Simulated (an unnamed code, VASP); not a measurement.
# Two plane-wave programs on Pt4C

```
Pt C
1.0
     2.77040    0.00000    0.00000
     0.00000    3.91794    0.00000
     0.00000    0.00000   21.09697
Pt C
4 1
Direct
  0.50000 0.50000 0.18960
  0.00000 0.00000 0.25526
  0.50000 0.50000 0.32563
  0.00000 0.00000 0.38380
  0.00000 0.50000 0.56724
```

Alike in both runs: task single point; functional PBEsol; k mesh 10 × 7 × 1; occupations gaussian, width 0.1 eV; collinear spin.

|  | VASP | unnamed code |
| --- | --- | --- |
| version | VASP 6.6.1 | unnamed code |
| potentials or method | VASP PAW PBE potentials, release 64 (Pt, C) | scalar-relativistic, plane waves, PAW |
| plane-wave cutoff (eV) | 520 | 420 |
| valence electrons in the cell | 44 | 76 |

|  | VASP | unnamed code | unnamed code less VASP |
| --- | --- | --- | --- |
| gap on the k mesh at the Fermi level (eV) | none | none | - |
| rms of the force components (eV/Å) | 0.367 | 0.369 | +0.0021 |
| net moment per atom (μB) | 0.35 | 0.36 | +0.004 |
| size of the moment on the site where the two differ most (μB) | 0.90 | 1.49 | +0.591 |

VASP's potentials were made for PBE, not for PBEsol, and the unnamed code warns of the same on its side. Site moments also hang on the region over which each program counts them. Atom by atom the forces differ by 0.009 eV/Å (rms over components). A gap of «none» marks a metal or a gap that the smearing closes. VASP's potentials hold 44 valence electrons a cell and the unnamed code's 76, so a difference there can come from the potentials and not from the codes.

Spin-orbit coupling is off throughout.

Cost of the runs:

|  | VASP | unnamed code |
| --- | --- | --- |
| wall time | not given | 66 s |
| run on | 1 core | 1 thread |
| processor | Intel Xeon Platinum 8259CL (Skylake/Cascade Lake) | Arm Neoverse V2 |
| launch command | `mpirun -np 1 vasp_std > vasp.out` | `dft run input.yaml --threads 1 --pin off --max-ram 3072MiB --backend cpu --events-out ev --progress --plain --runs-dir out` |

Each time is that of a single run on a shared host, so it is rough. A time includes anything else that the run computed. The unnamed code was a development build.
